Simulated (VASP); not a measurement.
Fe:

```
Fe
1.0
    -1.43270    1.43270    1.43270
     2.86540   -2.86540    2.86540
     1.43270    1.43270   -1.43270
Fe
2
Cartesian
  0.0000 0.0000 0.0000
  1.4327 -1.4327 1.4327
```

Base run:

| Item | Value |
| --- | --- |
| Program | VASP 6.6.1 |
| Functional | r2SCAN |
| Potentials or basis | VASP PAW PBE potentials, release 64 (Fe) |
| Cutoff | 660 eV |
| k mesh | 12 × 6 × 12 |
| Occupations | fermi-dirac, width 0.05 eV |
| Spin | no spin polarisation |

Its results: band gap on the k mesh zero (bands 8 and 9 overlap by 1.54 eV); pressure -30.9 GPa.

Q: The run is repeated on the same cell with these changes: spin from no spin polarisation to collinear spin, antiferromagnetic start; further incar settings from ALGO = Normal; EDIFF = 1e-06; NBANDS = 15 to ALGO = Normal; EDIFF = 1e-06; NBANDS = 19. What comes out?

A: Band gap on the k mesh zero (filled and empty bands overlap); pressure -2.0 GPa; net moment 0.00 μB per cell; site moments Fe +2.60, -2.60 μB.

Caveats: the PAW data sets were made with another functional, which shifts forces and pressure a little; the cell stands under tension (at least some runs); the antiferromagnetic order is the one typed at the start, and another may lie lower (at least some runs).

Time and hardware: of two timed runs behind this (r2SCAN single point; inputs of 2 atoms), the shorter needed 9.8 min of wall time and the longer 27 min, on one MPI rank of virtual AMD Turin. Launch command: `mpirun -np 1 vasp_std > vasp.out`. The hosts were shared with other jobs.
